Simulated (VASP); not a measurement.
# CdSe (P6_3mc) in VASP: single point with PBE

Aim: the single point of CdSe with PBE.

All numbers are computed with VASP 6.6.1; they aren't measurements. Logs are shortened: lines on timing, memory, paths and dates and some standing lists are left out, and cuts for length are marked.

### 1 The cell of the first run

The structure is hexagonal, space group P6_3mc (No. 186). Conventional cell: a = 4.383 Å, b = 4.383 Å, c = 7.155 Å, α = 90.00°, β = 90.00°, γ = 120.00°. Within 3.5 Å of Cd (site symmetry 3m) lie 4 Se at 2.68 to 2.69 Å. Se (site symmetry 3m) has 4 Cd at 2.68 to 2.69 Å within 3.5 Å.

### 2 Single point, PBE

INCAR

```
ALGO = Normal ; EDIFF = 1E-6
ENCUT = 500 ; GGA = PE
GGA_COMPAT = False ; ISIF = 2
ISMEAR = 0 ; LASPH = True
LCHARG = False ; LREAL = False
LWAVE = False ; NBANDS = 26
NELM = 120 ; PREC = Accurate
SIGMA = 0.01
```

KPOINTS

```
k-points
0
Gamma
  6 6 2
```

POSCAR

```
CdSe
1.0
    4.3830326758      0.0000000000      0.0000000000
   -2.1915163379      3.7958176429      0.0000000000
    0.0000000000      0.0000000000      7.1550645198
Cd Se
2 2
Direct
    0.3333333333      0.6666666667      0.0006138553
    0.6666666667      0.3333333333      0.5006138553
    0.3333333333      0.6666666667      0.3763861447
    0.6666666667      0.3333333333      0.8763861447
```

Potentials or basis: VASP PAW PBE potentials, release 64 (Cd, Se).

Run with:

```
> cat potpaw_PBE.64/Cd/POTCAR potpaw_PBE.64/Se/POTCAR > POTCAR
> mpirun -np 1 vasp_std > vasp.out
```

OUTCAR:

```text
EDIFF = 1E-6
   ENCUT = 500
   GGA = PE
   ISIF = 2
   ISMEAR = 0
   LASPH = True
   LREAL = False
   NELM = 120
   PREC = Accurate

 ion  position               nearest neighbor table
   1  0.333  0.667  0.001-   4 2.68   4 2.68   4 2.68   3 2.69
   2  0.667  0.333  0.501-   3 2.68   3 2.68   3 2.68   4 2.69
   3  0.333  0.667  0.376-   2 2.68   2 2.68   2 2.68   1 2.69
   4  0.667  0.333  0.876-   1 2.68   1 2.68   1 2.68   2 2.69

  LATTYP: Found a hexagonal cell.
 ALAT       =     4.3830326758
 C/A-ratio  =     1.6324460822

  Lattice vectors:

 A1 = (   4.3830326758,   0.0000000000,   0.0000000000)
 A2 = (  -2.1915163379,   3.7958176429,   0.0000000000)
 A3 = (   0.0000000000,   0.0000000000,   7.1550645198)

Analysis of symmetry for initial positions (statically):
=====================================================================
 Subroutine PRICEL returns:
 Original cell was already a primitive cell.

 Routine SETGRP: Setting up the symmetry group for a
 hexagonal supercell.

 Subroutine GETGRP returns: Found 12 space group operations
 (whereof  6 operations were pure point group operations)
 out of a pool of 24 trial point group operations.

The static configuration has the point symmetry C_3v.
 The point group associated with its full space group is C_6v.

Analysis of symmetry for dynamics (positions and initial velocities):
=====================================================================
 Subroutine PRICEL returns:
 Original cell was already a primitive cell.

 Routine SETGRP: Setting up the symmetry group for a
 hexagonal supercell.

 Subroutine GETGRP returns: Found 12 space group operations
 (whereof  6 operations were pure point group operations)
 out of a pool of 24 trial point group operations.

The dynamic configuration has the point symmetry C_3v.
 The point group associated with its full space group is C_6v.

 Subroutine INISYM returns: Found 12 space group operations
 (whereof  6 operations are pure point group operations),
 and found     1 'primitive' translations

----------------------------------------------------------------------------------------

                                     Primitive cell

  volume of cell :     119.0402

  direct lattice vectors                    reciprocal lattice vectors
     4.383032676  0.000000000  0.000000000     0.228152531  0.131723925  0.000000000
    -2.191516338  3.795817643  0.000000000     0.000000000  0.263447851  0.000000000
     0.000000000  0.000000000  7.155064520     0.000000000  0.000000000  0.139761144

  length of vectors
     4.383032676  4.383032676  7.155064520     0.263447851  0.263447851  0.139761144

  position of ions in fractional coordinates (direct lattice)
     0.333333333  0.666666667  0.000613855
     0.666666667  0.333333333  0.500613855
     0.333333333  0.666666667  0.376386145
     0.666666667  0.333333333  0.876386145

  ion indices of the primitive-cell ions
   primitive index   ion index
                 1           1
                 2           2
                 3           3
                 4           4

----------------------------------------------------------------------------------------

 KPOINTS: k-points

Automatic generation of k-mesh.
 Grid dimensions read from file:
 generate k-points for:    6    6    2

 Generating k-lattice:

  Cartesian coordinates                     Fractional coordinates (reciprocal lattice)
     0.038025422  0.021953988  0.000000000     0.166666667  0.000000000  0.000000000
     0.000000000  0.043907975  0.000000000     0.000000000  0.166666667  0.000000000
     0.000000000  0.000000000  0.069880572     0.000000000  0.000000000  0.500000000

  Length of vectors
     0.043907975  0.043907975  0.069880572

  Shift w.r.t. Gamma in fractional coordinates (k-lattice)
     0.000000000  0.000000000  0.000000000

 Subroutine IBZKPT returns following result:
 ===========================================

 Found     14 irreducible k-points:

 Following reciprocal coordinates:
            Coordinates               Weight
  0.000000  0.000000  0.000000      1.000000
  0.166667 -0.000000  0.000000      6.000000
  0.333333  0.000000  0.000000      6.000000
  0.500000  0.000000  0.000000      3.000000
  0.166667  0.166667  0.000000      6.000000
  0.333333  0.166667  0.000000     12.000000
  0.333333  0.333333  0.000000      2.000000
  0.000000  0.000000  0.500000      1.000000
  0.166667 -0.000000  0.500000      6.000000
  0.333333  0.000000  0.500000      6.000000
  0.500000  0.000000  0.500000      3.000000
  0.166667  0.166667  0.500000      6.000000
  0.333333  0.166667  0.500000     12.000000
  0.333333  0.333333  0.500000      2.000000
   k-points           NKPTS =     14   k-points in BZ     NKDIM =     14   number of bands    NBANDS=     26
   number of dos      NEDOS =    301   number of ions     NIONS =      4
   total plane-waves  NPLWV =  55296
   dimension x,y,z NGX =    32 NGY =   32 NGZ =   54
   dimension x,y,z NGXF=    64 NGYF=   64 NGZF=  108
   ions per type =               2   2
   NGX,Y,Z   is equivalent  to a cutoff of  12.14, 12.14, 12.55 a.u.
   NGXF,Y,Z  is equivalent  to a cutoff of  24.27, 24.27, 25.09 a.u.
 SYSTEM =  unknown system
   PREC   = accura    normal or accurate (medium, high low for compatibility)
   ISTART =      0    job   : 0-new  1-cont  2-samecut
   ICHARG =      2    charge: 1-file 2-atom 10-const
   ISPIN  =      1    spin polarized calculation?
   LNONCOLLINEAR =      F non collinear calculations
   LSORBIT =      F    spin-orbit coupling
   LASPH  =      T    aspherical Exc in radial PAW
   ENCUT  =  500.0 eV  36.75 Ry    6.06 a.u.   7.99  7.99 13.05*2*pi/ulx,y,z
   NELM   =    120;   NELMIN=  2; NELMDL= -5     # of ELM steps
   EDIFF  = 0.1E-05   stopping-criterion for ELM
   LREAL  =      F    real-space projection
   EDIFFG = 0.1E-04   stopping-criterion for IOM
   NSW    =      0    number of steps for IOM
   IBRION =     -1    ionic relax: 0-MD 1-quasi-New 2-CG
   NFREE  =      0    steps in history (QN), initial steepest desc. (CG)
   ISIF   =      2    stress and relaxation
   ISYM   =      2    0-nonsym 1-usesym 2-fastsym
   POTIM  = 0.5000    time-step for ionic-motion
   TEBEG  =    0.0;   TEEND  =   0.0 temperature during run
   PSTRESS=    0.0 pullay stress
   NELECT =      36.0000    total number of electrons
   NUPDOWN=      -1.0000    fix difference up-down
   EMIN   =  10.00;   EMAX   =-10.00  energy-range for DOS
   EFERMI =   0.00;   METHOD = LEGACY
   ISMEAR =     0;   SIGMA  =   0.01  broadening in eV -4-tet -1-fermi 0-gaus
   EFERMI_NEDOS =   21; number of points for ismear=-14 and -15
   IALGO  =     38    algorithm
   IMIX   =      4    mixing-type and parameters
     AMIX     =   0.40;   BMIX     =  1.00
     AMIX_MAG =   1.60;   BMIX_MAG =  1.00
  volume/ion in A,a.u.               =      29.76       200.83
  Fermi-wavevector in a.u.,A,eV,Ry     =   1.098865  2.076554 16.429103  1.207505
  Thomas-Fermi vector in A             =   2.235250
   LORBIT       =      0    0 simple, 1 ext, 2 COOP (PROOUT), +10 PAW based schemes
   GGA     = PE    functional components
   LHFCALC =     F    Hartree Fock is set to
   AEXX    =    0.0000 exact exchange contribution
   IVDW    =     0    specifies the selected vdW correction
   LEPSILON=     F    determine dielectric tensor
   LRPA    =     F    only Hartree local field effects (RPA)
 non-spin polarized calculation
 Gauss-broadening in eV      SIGMA  =   0.01
  energy-cutoff  :      500.00
  volume of cell :      119.04
 maximum number of plane-waves:      3042
 NGX is ok and might be reduce to    32

 number of electron      36.0000006 magnetization

 Free energy of the ion-electron system (eV)
  ---------------------------------------------------
  ext. energy  EPLUGINS =         0.00000000
  ---------------------------------------------------
  free energy    TOTEN  =       -10.98843949 eV

  energy without entropy =      -10.98843949  energy(sigma->0) =      -10.98843949

 E-fermi :   0.6188     XC(G=0):  -8.6250

 val. band max:        0.5159421950   @ k =   0.0000   0.0000   0.0000
 cond. band min:       1.0566122865   @ k =   0.0000   0.0000   0.0000
 fundamental gap:      0.5406700914
 Fermi energy:         0.6187866884

 k-point     1 :       0.0000    0.0000    0.0000
  band No.  band energies     occupation
      1     -11.7831      2.00000
      2     -11.4542      2.00000
      3      -7.2419      2.00000
      4      -7.2374      2.00000
      5      -7.2374      2.00000
      6      -7.1799      2.00000
[... 18 lines left out ...]
     25       7.4705      0.00000
     26       8.0152      0.00000

 k-point     2 :       0.1667   -0.0000    0.0000
  band No.  band energies     occupation
      1     -11.7108      2.00000
      2     -11.4218      2.00000
      3      -7.2199      2.00000
      4      -7.2129      2.00000
      5      -7.1772      2.00000
      6      -7.1458      2.00000
[... 18 lines left out ...]
     25       7.6533      0.00000
     26       8.0548      0.00000

 k-point     3 :       0.3333    0.0000    0.0000
  band No.  band energies     occupation
      1     -11.5535      2.00000
      2     -11.3672      2.00000
      3      -7.1821      2.00000
      4      -7.1741      2.00000
      5      -7.0826      2.00000
      6      -7.0777      2.00000
[... 18 lines left out ...]
     25       8.2873      0.00000
     26       8.5329      0.00000

 k-point     4 :       0.5000    0.0000    0.0000
  band No.  band energies     occupation
      1     -11.4593      2.00000
      2     -11.3544      2.00000
      3      -7.1689      2.00000
      4      -7.1613      2.00000
      5      -7.0461      2.00000
      6      -7.0308      2.00000
[... 18 lines left out ...]
     25       8.3151      0.00000
     26       9.9698      0.00000

 k-point     5 :       0.1667    0.1667    0.0000
  band No.  band energies     occupation
      1     -11.5954      2.00000
      2     -11.3789      2.00000
      3      -7.1883      2.00000
      4      -7.1825      2.00000
      5      -7.1049      2.00000
      6      -7.1018      2.00000
[... 18 lines left out ...]
     25       8.1801      0.00000
     26       8.4642      0.00000

 k-point     6 :       0.3333    0.1667    0.0000
  band No.  band energies     occupation
      1     -11.4606      2.00000
      2     -11.3545      2.00000
      3      -7.1779      2.00000
      4      -7.1426      2.00000
      5      -7.0578      2.00000
      6      -7.0490      2.00000
[... 18 lines left out ...]
     25       8.3098      0.00000
     26       8.8200      0.00000

 k-point     7 :       0.3333    0.3333    0.0000
  band No.  band energies     occupation
      1     -11.3815      2.00000
      2     -11.3815      2.00000
      3      -7.1866      2.00000
      4      -7.0806      2.00000
      5      -7.0806      2.00000
      6      -7.0413      2.00000
[... 18 lines left out ...]
     25       8.0325      0.00000
     26       8.0325      0.00000

 k-point     8 :       0.0000    0.0000    0.5000
  band No.  band energies     occupation
      1     -11.6177      2.00000
      2     -11.6177      2.00000
      3      -7.2124      2.00000
      4      -7.2124      2.00000
      5      -7.2124      2.00000
      6      -7.2124      2.00000
[... 18 lines left out ...]
     25       6.7547      0.00000
     26       6.7547      0.00000

 k-point     9 :       0.1667   -0.0000    0.5000
  band No.  band energies     occupation
      1     -11.5640      2.00000
      2     -11.5640      2.00000
      3      -7.1829      2.00000
      4      -7.1829      2.00000
      5      -7.1817      2.00000
      6      -7.1817      2.00000
[... 18 lines left out ...]
     25       7.2502      0.00000
     26       7.2502      0.00000

 k-point    10 :       0.3333    0.0000    0.5000
  band No.  band energies     occupation
      1     -11.4557      2.00000
      2     -11.4557      2.00000
      3      -7.1471      2.00000
      4      -7.1471      2.00000
      5      -7.1249      2.00000
      6      -7.1249      2.00000
[... 18 lines left out ...]
     25       8.0811      0.00000
     26       8.0811      0.00000

 k-point    11 :       0.5000    0.0000    0.5000
  band No.  band energies     occupation
      1     -11.4013      2.00000
      2     -11.4013      2.00000
      3      -7.1417      2.00000
      4      -7.1417      2.00000
      5      -7.1008      2.00000
      6      -7.1008      2.00000
[... 18 lines left out ...]
     25       8.3342      0.00000
     26       8.3342      0.00000

 k-point    12 :       0.1667    0.1667    0.5000
  band No.  band energies     occupation
      1     -11.4831      2.00000
      2     -11.4831      2.00000
      3      -7.1530      2.00000
      4      -7.1530      2.00000
      5      -7.1348      2.00000
      6      -7.1348      2.00000
[... 18 lines left out ...]
     25       7.9403      0.00000
     26       7.9403      0.00000

 k-point    13 :       0.3333    0.1667    0.5000
  band No.  band energies     occupation
      1     -11.4019      2.00000
      2     -11.4019      2.00000
      3      -7.1294      2.00000
      4      -7.1294      2.00000
      5      -7.1056      2.00000
      6      -7.1056      2.00000
[... 18 lines left out ...]
     25       8.3706      0.00000
     26       8.3706      0.00000

 k-point    14 :       0.3333    0.3333    0.5000
  band No.  band energies     occupation
      1     -11.3755      2.00000
      2     -11.3755      2.00000
      3      -7.1113      2.00000
      4      -7.1113      2.00000
      5      -7.1042      2.00000
      6      -7.1042      2.00000
[... 18 lines left out ...]
     25       9.1063      0.00000
     26       9.1064      0.00000

------------------------ aborting loop because EDIFF is reached ----------------------------------------

  FORCE on cell =-STRESS in cart. coord.  units (eV):
  Direction    XX          YY          ZZ          XY          YZ          ZX
  --------------------------------------------------------------------------------------
  -------------------------------------------------------------------------------------
  Total        0.1745546      0.1745546      0.1297944      0.0000000      0.0000000      0.0000000
  in kB        2.3493527      2.3493527      1.7469197      0.0000000      0.0000000      0.0000000
  external PRESSURE =       2.1485417 kB  Pullay stress =       0.0000000 kB

 VOLUME and BASIS-vectors are now :
 -----------------------------------------------------------------------------
  energy-cutoff  :      500.00
  volume of cell :      119.04
      direct lattice vectors                 reciprocal lattice vectors
     4.383032676  0.000000000  0.000000000     0.228152531  0.131723925  0.000000000
    -2.191516338  3.795817643  0.000000000     0.000000000  0.263447851  0.000000000
     0.000000000  0.000000000  7.155064520     0.000000000  0.000000000  0.139761144

 POSITION                                       TOTAL-FORCE (eV/Angst)
 -----------------------------------------------------------------------------------
     -0.00000      2.53055      0.00439        -0.000000      0.000000      0.005958
      2.19152      1.26527      3.58192         0.000000     -0.000000      0.005958
     -0.00000      2.53055      2.69307        -0.000000      0.000000     -0.005958
      2.19152      1.26527      6.27060         0.000000      0.000000     -0.005958
 -----------------------------------------------------------------------------------
    total drift:                               -0.000000     -0.000000     -0.000045

  FREE ENERGIE OF THE ION-ELECTRON SYSTEM (eV)
  ---------------------------------------------------
  free  energy   TOTEN  =       -10.9884394934 eV

  energy  without entropy=      -10.9884394934  energy(sigma->0) =      -10.98843949
```

It took 44 s on 1 thread of Intel Xeon 8481C, shared host; peak memory 0.23 GiB.

Results:

```
Free energy            : -10.9884 eV
Pressure               : 0.2 GPa
Largest force          : 0.006 eV/Å
Band gap on the k mesh : 0.54 eV
```

Forces on the atoms (eV/Å):
```
Cd   0.000  0.000  0.006
Cd   0.000  0.000  0.006
Se   0.000  0.000 -0.006
Se   0.000  0.000 -0.006
```

Caveat: the k points lie up to 0.44 Å⁻¹ apart; semilocal functionals underestimate gaps, and a narrow one can read as zero.
